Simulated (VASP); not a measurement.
A run of VASP 6.6.1 is set up as follows.

File INCAR:

```
  PREC = Accurate
  ENCUT = 500
  EDIFF = 1E-6
  ISMEAR = -1
  SIGMA = 0.02
  LREAL = F
  LASPH = T
  NELM = 120
  ALGO = Normal
  ISIF = 2
  LWAVE = F
  LCHARG = F
  GGA = PS
  NBANDS = 16
  GGA_COMPAT = F
```

KPOINTS

```
Automatic mesh
0
Gamma
  8 8 8
```

File POSCAR:

```
AgI
1.0
   -2.2789786827      2.2789786827      3.2263583837
    2.2789786827     -2.2789786827      3.2263583837
    2.2789786827      2.2789786827     -3.2263583837
Ag I
1 1
Direct
    0.2500000000      0.7500000000      0.5000000000
    0.0000000000      0.0000000000      0.0000000000
```

Potentials or basis: VASP PAW PBE potentials, release 64 (Ag, I).

The run is started by

```console
$ cat potpaw_PBE.64/Ag/POTCAR potpaw_PBE.64/I/POTCAR > POTCAR
$ mpirun -np 1 vasp_std > vasp.out
```

Problem. Predict the pressure.

Solution. 0.0 GPa.

Problem. What does it give for the band gap on the k mesh?

Solution. 1.20 eV.

Caveat: the PAW data sets were made with another functional, which shifts forces and pressure a little; spin-orbit coupling is left out, which moves the levels of the heavy elements.

Cost: a run of the PBEsol single point behind this (2 atoms in its input) took 40 s of wall time on one MPI rank of AMD EPYC 9R45 (Zen 5). The host was shared with other jobs.
